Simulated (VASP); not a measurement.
The system is CsH.

```xyz
2
Lattice="-0.0117 3.4835 3.4835 3.4835 -0.0117 3.4835 3.4835 3.4835 -0.0117" Properties=species:S:1:pos:R:3 pbc="T T T"
Cs    0.0000    0.0000    0.0000
H     1.7388    1.7388    1.7388
```

This cell differs from its parent crystal: strain along [111] -0.5%.

Base run:

```yaml
Program: VASP 6.6.1
Functional: HSE06
Potentials_or_basis: VASP PAW PBE potentials, release 64 (Cs_sv, H)
Cutoff: 520 eV
k_mesh: 4 × 4 × 4
Occupations: gaussian, width 0.01 eV
Spin: no spin polarisation
```

Its results: band gap on the k mesh 3.78 eV (least direct gap 3.81 eV); pressure 0.0 GPa; largest force 0.006 eV/Å.

Question: The run is repeated on the same cell with these changes: functional from HSE06 to r2SCAN; k mesh from 4 × 4 × 4 to 6 × 6 × 6. What comes out?

Answer: Band gap on the k mesh 3.15 eV (least direct gap 3.17 eV); pressure 0.0 GPa; largest force 0.008 eV/Å.

Several settings changed at once.

Caveats: the structure was generated, so it needn't be the stable form of CsH; the PAW data sets were made with another functional, which shifts forces and pressure a little; spin-orbit coupling is left out, which moves the levels of the heavy elements.

A k mesh can miss the band edges.

Wall-clock times with 2 atoms in the input: r2SCAN single point, 66 s; HSE06 single point, 3.5 min. They ran on one MPI rank of Intel Xeon 6975P-C (Granite Rapids). Launch command: `mpirun -np 1 vasp_std > vasp.out`. Each time covers all that its run computed. The hosts were shared with other jobs.
